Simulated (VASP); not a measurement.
# BiTe in VASP: notebook

Runs on BiTe. Level: r2SCAN. Tasks: single point.

Everything below comes from runs of VASP 6.6.1. Logs are shortened: lines on timing, memory, paths and dates and some standing lists are left out, and cuts for length are marked.

## 1. The cell of the first run

The cell holds a slab with vacuum, 6 atoms: a = 4.573 Å, b = 4.573 Å, c = 24.334 Å, α = 90.00°, β = 90.00°, γ = 120.00°.

## 2. Single point, r2SCAN

POSCAR reads:

```
BiTe
1.0
    4.5725400051      0.0000000000      0.0000000000
   -2.2862700025      3.9599358042      0.0000000000
    0.0000000000      0.0000000000     24.3336582008
Te Bi
3 3
Direct
    0.3333333333      0.6666666667      0.3189961017
    0.0000000000      0.0000000000      0.4670313375
    0.6666666667      0.3333333333      0.6132684771
    0.6666666667      0.3333333333      0.3830443119
    0.3333333333      0.6666666667      0.5373378520
    0.0000000000      0.0000000000      0.6803219198
```

INCAR.step1 reads:

```
PREC = Accurate
ENCUT = 520
ISMEAR = 0
SIGMA = 0.1
LREAL = F
LASPH = T
NELM = 100
LDIPOL = T
IDIPOL = 3
DIPOL = 0.5 0.5 0.500
NBANDS = 40
GGA = PE
ALGO = Normal
EDIFF = 1E-4
LWAVE = T
LCHARG = F
```

INCAR.step2 reads:

```
PREC = Accurate
ENCUT = 520
EDIFF = 1E-7
ISMEAR = 0
SIGMA = 0.1
LREAL = F
LASPH = T
NELM = 100
ALGO = Normal
ISIF = 2
LWAVE = F
LCHARG = F
LDIPOL = T
IDIPOL = 3
DIPOL = 0.5 0.5 0.500
METAGGA = R2SCAN
LMIXTAU = T
NBANDS = 40
ISTART = 1
```

KPOINTS reads:

```
Automatic mesh
0
Gamma
  9 9 1
```

Potentials or basis: VASP PAW PBE potentials, release 64 (Te, Bi_d).

The run is started by

```sh
$ cat potpaw_PBE.64/Te/POTCAR potpaw_PBE.64/Bi_d/POTCAR > POTCAR
$ cp INCAR.step1 INCAR
$ mpirun -np 1 vasp_std > vasp.out
$ cp INCAR.step2 INCAR
$ mpirun -np 1 vasp_std > vasp.out
```

OUTCAR:

```text
PREC = Accurate
   ENCUT = 520
   EDIFF = 1E-7
   ISMEAR = 0
   LREAL = F
   LASPH = T
   NELM = 100
   ISIF = 2
   METAGGA = R2SCAN
   ISTART = 1

 ion  position               nearest neighbor table
   1  0.333  0.667  0.319-   4 3.07   4 3.07   4 3.07
   2  0.000  0.000  0.467-   5 3.15   5 3.15   5 3.15   4 3.34   4 3.34   4 3.34
   3  0.667  0.333  0.613-   6 3.10   6 3.10   6 3.10   5 3.22   5 3.22   5 3.22
   4  0.667  0.333  0.383-   1 3.07   1 3.07   1 3.07   2 3.34   2 3.34   2 3.34
   5  0.333  0.667  0.537-   2 3.15   2 3.15   2 3.15   3 3.22   3 3.22   3 3.22
   6  0.000  0.000  0.680-   3 3.10   3 3.10   3 3.10

  LATTYP: Found a hexagonal cell.
 ALAT       =     4.5725400051
 C/A-ratio  =     5.3216938887

  Lattice vectors:

 A1 = (   4.5725400051,   0.0000000000,   0.0000000000)
 A2 = (  -2.2862700025,   3.9599358042,   0.0000000000)
 A3 = (   0.0000000000,   0.0000000000,  24.3336582008)

Analysis of symmetry for initial positions (statically):
=====================================================================
 Subroutine PRICEL returns:
 Original cell was already a primitive cell.

 Routine SETGRP: Setting up the symmetry group for a
 hexagonal supercell.

 Subroutine GETGRP returns: Found  6 space group operations
 (whereof  6 operations were pure point group operations)
 out of a pool of 24 trial point group operations.

The static configuration has the point symmetry C_3v.

Analysis of symmetry for dynamics (positions and initial velocities):
=====================================================================
 Subroutine PRICEL returns:
 Original cell was already a primitive cell.

 Routine SETGRP: Setting up the symmetry group for a
 hexagonal supercell.

 Subroutine GETGRP returns: Found  6 space group operations
 (whereof  6 operations were pure point group operations)
 out of a pool of 24 trial point group operations.

The dynamic configuration has the point symmetry C_3v.

 Subroutine INISYM returns: Found  6 space group operations
 (whereof  6 operations are pure point group operations),
 and found     1 'primitive' translations

----------------------------------------------------------------------------------------

                                     Primitive cell

  volume of cell :     440.6087

  direct lattice vectors                    reciprocal lattice vectors
[... 91 lines left out ...]
   TEBEG  =    0.0;   TEEND  =   0.0 temperature during run
   PSTRESS=    0.0 pullay stress
   NELECT =      63.0000    total number of electrons
   NUPDOWN=      -1.0000    fix difference up-down
   EMIN   =  10.00;   EMAX   =-10.00  energy-range for DOS
   EFERMI =   0.00;   METHOD = LEGACY
   ISMEAR =     0;   SIGMA  =   0.10  broadening in eV -4-tet -1-fermi 0-gaus
   EFERMI_NEDOS =   21; number of points for ismear=-14 and -15
   IALGO  =     38    algorithm
   IMIX   =      4    mixing-type and parameters
     AMIX     =   0.40;   BMIX     =  1.00
     AMIX_MAG =   1.60;   BMIX_MAG =  1.00
  volume/ion in A,a.u.               =      73.43       495.56
  Fermi-wavevector in a.u.,A,eV,Ry     =   0.856060  1.617718  9.970866  0.732838
  Thomas-Fermi vector in A             =   1.972904
   LORBIT       =      0    0 simple, 1 ext, 2 COOP (PROOUT), +10 PAW based schemes
   METAGGA = R2SCAN    functional components
   LHFCALC =     F    Hartree Fock is set to
   AEXX    =    0.0000 exact exchange contribution
   IVDW    =     0    specifies the selected vdW correction
   LEPSILON=     F    determine dielectric tensor
   LRPA    =     F    only Hartree local field effects (RPA)
 non-spin polarized calculation
 Gauss-broadening in eV      SIGMA  =   0.10
  energy-cutoff  :      520.00
  volume of cell :      440.61
 maximum number of plane-waves:     11965
 NGX is ok and might be reduce to    36

 dipolmoment           0.000000      0.000000      0.027539 electrons x Angstroem

 number of electron      62.9999989 magnetization

 dipolmoment           0.000000      0.000000     -0.033498 electrons x Angstroem

 Free energy of the ion-electron system (eV)
  ---------------------------------------------------
  ext. energy  EPLUGINS =         0.00000000
  ---------------------------------------------------
  free energy    TOTEN  =      -251.08219920 eV

  energy without entropy =     -251.04498445  energy(sigma->0) =     -251.06359183

 E-fermi :   0.8047     XC(G=0):  -5.0620

 val. band max:        0.7857503677   @ k =   0.3333   0.1111   0.0000
 cond. band min:       0.8055121486   @ k =   0.2222   0.0000   0.0000
 fundamental gap:      0.0197617808
 Fermi energy:         0.8047292546

 k-point     1 :       0.0000    0.0000    0.0000
  band No.  band energies     occupation
      1     -23.6554      2.00000
      2     -23.6554      2.00000
      3     -23.6297      2.00000
      4     -23.6297      2.00000
      5     -23.6224      2.00000
      6     -23.2962      2.00000
[... 505 lines left out ...]
     39       4.5464      0.00000
     40       5.9101      0.00000

------------------------ aborting loop because EDIFF is reached ----------------------------------------

 vacuum level on the upper side and lower side of the slab       (xc-potential included)        -0.168         0.161

  FORCE on cell =-STRESS in cart. coord.  units (eV):
  Direction    XX          YY          ZZ          XY          YZ          ZX
  --------------------------------------------------------------------------------------
  -------------------------------------------------------------------------------------
  Total        0.7651412      0.7651412     -0.0518460      0.0000000      0.0000000     -0.0000000
  in kB        2.7822688      2.7822688     -0.1885267      0.0000000      0.0000000     -0.0000000
  external PRESSURE =       1.7920036 kB  Pullay stress =       0.0000000 kB

 VOLUME and BASIS-vectors are now :
 -----------------------------------------------------------------------------
  energy-cutoff  :      520.00
  volume of cell :      440.61
      direct lattice vectors                 reciprocal lattice vectors
     4.572540005  0.000000000  0.000000000     0.218696829  0.126264673  0.000000000
    -2.286270002  3.959935804  0.000000000     0.000000000  0.252529346  0.000000000
     0.000000000  0.000000000 24.333658201     0.000000000  0.000000000  0.041095342

 POSITION                                       TOTAL-FORCE (eV/Angst)
 -----------------------------------------------------------------------------------
     -0.00000      2.63996      7.76234         0.000000      0.000000      0.006610
      0.00000      0.00000     11.36458         0.000000     -0.000000     -0.003853
      2.28627      1.31998     14.92307        -0.000000      0.000000      0.012675
      2.28627      1.31998      9.32087         0.000000      0.000000     -0.002511
     -0.00000      2.63996     13.07540         0.000000     -0.000000     -0.007414
      0.00000      0.00000     16.55472         0.000000      0.000000     -0.005506
 -----------------------------------------------------------------------------------
    total drift:                               -0.000001      0.000000     -0.008275

  FREE ENERGIE OF THE ION-ELECTRON SYSTEM (eV)
  ---------------------------------------------------
  free  energy   TOTEN  =      -251.0821992006 eV

  energy  without entropy=     -251.0449844496  energy(sigma->0) =     -251.06359183

 vacuum level on the upper side and lower side of the slab         4.928         5.262
```

OUTCAR.step1:

```text
PREC = Accurate
   ENCUT = 520
   ISMEAR = 0
   LREAL = F
   LASPH = T
   NELM = 100
   GGA = PE
[... 744 lines left out ...]
     -0.00000      2.63996     13.07540         0.000000     -0.000000     -0.060417
      0.00000      0.00000     16.55472        -0.000000      0.000000      0.089563
 -----------------------------------------------------------------------------------
    total drift:                               -0.000000     -0.000000      0.001671

  FREE ENERGIE OF THE ION-ELECTRON SYSTEM (eV)
  ---------------------------------------------------
  free  energy   TOTEN  =       -20.5841272721 eV

  energy  without entropy=      -20.5492687909  energy(sigma->0) =      -20.56669803

 vacuum level on the upper side and lower side of the slab         4.912         5.234
```

OSZICAR.step1:

```text
N       E                     dE             d eps       ncg     rms          rms(c)
DAV:   1     0.565625677747E+03    0.56563E+03   -0.27717E+04  1128   0.132E+03
DAV:   2     0.312531251401E+02   -0.53437E+03   -0.52376E+03  1112   0.329E+02
DAV:   3    -0.184232492518E+02   -0.49676E+02   -0.48637E+02  1176   0.126E+02
DAV:   4    -0.206895174449E+02   -0.22663E+01   -0.22543E+01  1304   0.283E+01
DAV:   5    -0.207571092890E+02   -0.67592E-01   -0.67569E-01  1392   0.452E+00    0.104E+01
DAV:   6    -0.206657000766E+02    0.91409E-01   -0.60903E-01  1136   0.426E+00    0.635E+00
DAV:   7    -0.253674908447E+02   -0.47018E+01   -0.87202E+00  1368   0.241E+01    0.805E+00
DAV:   8    -0.205649537717E+02    0.48025E+01   -0.74110E+00  1256   0.967E+00    0.113E+00
DAV:   9    -0.205847478530E+02   -0.19794E-01   -0.45409E-01  1160   0.212E+00    0.546E-01
DAV:  10    -0.205845591786E+02    0.18867E-03   -0.36601E-02  1112   0.868E-01    0.501E-01
DAV:  11    -0.205852215394E+02   -0.66236E-03   -0.31626E-03  1080   0.278E-01    0.425E-01
DAV:  12    -0.205847533290E+02    0.46821E-03   -0.50538E-04  1008   0.154E-01    0.238E-01
DAV:  13    -0.205841473982E+02    0.60593E-03   -0.12525E-03  1032   0.205E-01    0.857E-02
DAV:  14    -0.205841272721E+02    0.20126E-04   -0.67505E-04   984   0.114E-01
   1 F= -.20584127E+02 E0= -.20566698E+02  d E =-.348585E-01
```

Wall time 42 min (1 thread of Intel Xeon Platinum 8259CL at 2.50GHz (Skylake/Cascade Lake), shared host); peak memory 0.7 GiB.

What came out:

| Item | Value |
| --- | --- |
| Free energy | -251.0822 eV |
| Largest force | 0.013 eV/Å |
| Band gap on the k mesh | zero (an odd number of electrons rules out a gap without spin polarisation) |

Forces in eV/Å, atoms in the order of the input:
```
Te   0.000  0.000  0.007
Te   0.000  0.000 -0.004
Te   0.000  0.000  0.013
Bi   0.000  0.000 -0.003
Bi   0.000  0.000 -0.007
Bi   0.000  0.000 -0.006
```

Caveat: the PAW data sets were made with another functional, which shifts forces and pressure a little; spin-orbit coupling is left out, which moves the levels of the heavy elements; an odd number of electrons without spin polarisation forces a metal; a magnetic or distorted state may lie lower.

(Part 1 of 2 ends here.)

The gap in the log of VASP goes by the Fermi energy; the results here count the filled bands.